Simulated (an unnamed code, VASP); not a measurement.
**AlSn: VASP beside the unnamed code**

File INCAR:

```
ALGO = Normal
EDIFF = 1E-7
EDIFFG = -0.04
ENCUT = 600
GGA = PE
IBRION = 2
ISIF = 3
ISMEAR = 0
LASPH = T
LCHARG = F
LREAL = F
LWAVE = F
NELM = 60
NSW = 90
PREC = Accurate
SIGMA = 0.1
```

File KPOINTS:

```
k-points
0
Gamma
  3 3 4
```

File POSCAR:

```
AlSn
1.0
    6.2158996900      0.0000000000      0.0000000000
   -3.1079498400      5.3831270400      0.0000000000
    0.0000000000      0.0000000000      4.4946594700
Al Sn
3 3
Direct
    0.0000000000      0.0000000000      0.0000000000
    0.3333333300      0.6666666700      0.0000000000
    0.6666666700      0.3333333300      0.0000000000
    0.5000000000      0.0000000000      0.0000000000
    0.0000000000      0.5000000000      0.0000000000
    0.5000000000      0.5000000000      0.0000000000
```

Input for the unnamed code:

```yaml
crystal:
  lattice:
    - [6.21589969, 0.0, 0.0]
    - [-3.10794984, 5.38312704, 0.0]
    - [0.0, 0.0, 4.49465947]
  atoms:
    - { symbol: Al, position: [0.0, 0.0, 0.0] }
    - { symbol: Al, position: [0.33333333, 0.66666667, 0.0] }
    - { symbol: Al, position: [0.66666667, 0.33333333, 0.0] }
    - { symbol: Sn, position: [0.5, 0.0, 0.0] }
    - { symbol: Sn, position: [0.0, 0.5, 0.0] }
    - { symbol: Sn, position: [0.5, 0.5, 0.0] }
basis:
  ecutwfc: 420
kpoints:
  mp_grid: { grid: [3, 3, 4] }
hamiltonian:
  xc: pbe
scf:
  occupations: { method: gaussian, width: 0.1 }
  lower_state_search: "off"
output:
  forces: true
  stress: true
  eigenvalues: true
relax:
  adjacent_minimum: "off"
  f_tol: 0.04
  max_steps: 70
  cell: { stress_tol: 0.4 }
```

Alike in both runs: task relaxation of cell and atoms; functional PBE; k mesh 3 × 3 × 4; occupations gaussian, width 0.1 eV; no spin polarisation.

```csv
,VASP,unnamed code
version,VASP 6.6.1,unnamed code
potentials or method,"VASP PAW PBE potentials, release 64 (Al, Sn_d), cutoff 600 eV","scalar-relativistic, plane waves, PAW"
valence electrons in the cell,51,51
```

VASP gave:

```
gap on the k mesh at the Fermi level, each at its own relaxed structure (eV) : none
relaxed volume (Å³/atom)                                                     : 36.61
relaxed cell length with the largest relative difference (Å)                 : 9.413
```

Estimate the unnamed code's values.

gap on the k mesh at the Fermi level, each at its own relaxed structure (eV): none; relaxed volume (Å³/atom): 36.73; relaxed cell length with the largest relative difference (Å): 9.431.

A gap of «none» marks a metal or a gap that the smearing closes.

The k mesh is coarse, so the values compare programs but aren't converged. Noted on VASP's run: the volume moved by over 15 %.

Cost of the runs:

|  | VASP | unnamed code |
| --- | --- | --- |
| wall time | not given | 35 s |
| run on | 1 core | 1 thread |
| processor | Intel Xeon 8259CL | AMD EPYC 9R45 (Zen 5) |
| launch command | `mpirun -np 1 vasp_std > vasp.out` | `dft run input.yaml --threads 1 --pin off --max-ram 2560MiB --backend cpu --events-out ev --progress --plain --runs-dir out` |

Each run was timed once on a shared host, so it is rough. The unnamed code's time covers its whole relaxation, of 21 steps. The unnamed code was a development build.
